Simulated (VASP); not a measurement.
A run of VASP 6.6.1:

The input INCAR:

```
ALGO     = Normal         # electronic algorithm
EDIFF    = 1E-6           # SCF threshold, eV
ENCUT    = 600            # plane-wave cutoff, eV
GGA      = CA             # functional
GGA_COMPAT= False        
ISIF     = 2              # what is computed and relaxed
ISMEAR   = 0              # smearing method
LASPH    = True           # aspherical terms in the spheres
LCHARG   = True           # write CHGCAR
LELF     = True           # ELF
LREAL    = False          # projectors in reciprocal space
LVHAR    = True         
LWAVE    = False          # write WAVECAR
NBANDS   = 16             # bands
NELM     = 120            # most SCF steps
PREC     = Accurate       # precision mode
SIGMA    = 0.05           # smearing width, eV
```

KPOINTS

```
k-points
0
Gamma
  12 12 6
```

The input POSCAR:

```
BN
1.0
    2.4444262472      0.0000000000      0.0000000000
   -1.2222131236      2.1169352277      0.0000000000
    0.0000000000      0.0000000000      4.4491002125
B N
2 2
Direct
    0.6666666667      0.3333333333      1.0176718777
    0.3333333333      0.6666666667      0.5176718777
    0.6666666667      0.3333333333      0.6252912690
    0.3333333333      0.6666666667      0.1252912690
```

Potentials or basis: VASP PAW LDA potentials, release 64 (B, N).

The run is started by

```bash
$ cat potpaw_LDA.64/B/POTCAR potpaw_LDA.64/N/POTCAR > POTCAR
$ mpirun -np 1 vasp_std > vasp.out
```

Hardware: 1 thread of Intel Xeon 8481C, with other jobs on the host.

Problem. Estimate the wall time of this run.

Solution. It took 20 s on 1 thread of Intel Xeon 8481C (shared host), peak memory 0.14 GiB. Counts: scf iterations 12, k points 76.
